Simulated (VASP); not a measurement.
The system is SmTa3Cl2.

```
CELL_PARAMETERS angstrom
4.18113 -2.40986 0.00000
4.18113 2.40986 0.00000
-0.01350 0.00000 7.70705
ATOMIC_POSITIONS crystal
Sm 0.00000 0.00000 0.00000
Ta 0.33180 0.33180 0.64572
Ta 0.66820 0.66820 0.35428
Ta 0.00000 0.00000 0.50000
Cl 0.33404 0.33404 0.25534
Cl 0.66596 0.66596 0.74466
```

The cell was generated, and may not be a known phase.

```yaml
Program: VASP 6.6.1
Task: relaxation of cell and atoms
Functional: PBE
Potentials_or_basis: VASP PAW PBE potentials, release 64 (Sm_3, Ta_pv, Cl), 4f in core
Cutoff: 500 eV
k_mesh: 4 × 4 × 2
Occupations: gaussian, width 0.2 eV
Spin: no spin polarisation
```

At the start: pressure -12.2 GPa; volume 25.89 Å³/atom.

Question: Where does the relaxation end?

Answer: Over 29 steps the energy falls by 962.7 meV/atom and the volume is 22.22 Å³/atom (-14.1 %); space group P-3m1 (No. 164, to 0.1 Å) before and after.

Step by step:
```csv
step,energy change (eV),largest force (eV/Å),pressure (GPa),volume (Å³)
1,0.0000,1.5592,-12.25,155.31
2,-1.1444,2.0538,11.46,114.93
3,-1.4937,1.8374,0.81,126.02
4,-1.8147,1.7692,1.33,125.18
5,-2.5564,1.1862,3.37,122.64
6,-3.0343,0.3519,11.47,117.60
7,-3.2040,0.3571,9.49,119.73
8,-3.6006,0.3890,4.17,126.26
9,-3.9065,0.6402,-4.35,139.98
10,-4.0402,0.7577,-4.74,140.93
11,-4.5598,1.1490,-6.40,143.71
12,-5.0898,1.3552,-7.90,149.08
13,-5.0723,1.0237,-8.08,146.30
14,-5.2196,0.5055,-8.45,147.70
15,-5.4004,1.0829,-6.03,144.23
16,-5.4057,1.2391,-5.49,143.59
17,-5.5693,0.9658,-3.99,140.74
18,-5.7210,0.5232,-0.44,135.44
19,-5.7241,0.4718,0.31,134.51
20,-5.7241,0.4805,0.16,134.69
21,-5.7305,0.4374,0.04,134.76
22,-5.7457,0.2978,-0.29,134.97
23,-5.7563,0.2438,-0.82,135.40
24,-5.7631,0.1864,-0.41,134.67
25,-5.7662,0.2248,0.10,133.80
26,-5.7704,0.1888,-0.02,133.83
27,-5.7730,0.1829,-0.20,133.87
28,-5.7755,0.0990,0.01,133.56
29,-5.7760,0.0559,0.16,133.35
```

Final structure:
```
CELL_PARAMETERS angstrom
4.20746 -2.42854 0.00424
4.20746 2.42854 0.00424
-0.01020 0.00000 6.52523
ATOMIC_POSITIONS crystal
Sm 0.00000 0.00000 0.00000
Ta 0.33310 0.33310 0.55292
Ta 0.66690 0.66690 0.44708
Ta 0.00000 0.00000 0.50000
Cl 0.33365 0.33365 0.92932
Cl 0.66635 0.66635 0.07068
```

Caveat: the k points lie up to 0.48 Å⁻¹ apart in the final cell, too coarse for converged energies and pressures of a metal; a cell axis changed by over 15 % at a fixed basis, so the end point is rough; the run has no spin polarisation; the relaxation stopped at a loose force limit of 0.08 eV/Å, so its end isn't a converged minimum.

Cost: the PBE cell relaxation behind this (6 atoms in its input) took 18 min (wall time) on one MPI rank of Intel Xeon 6975P-C (Granite Rapids). Command: `mpirun -np 1 vasp_std > vasp.out`. The host was shared with other jobs.
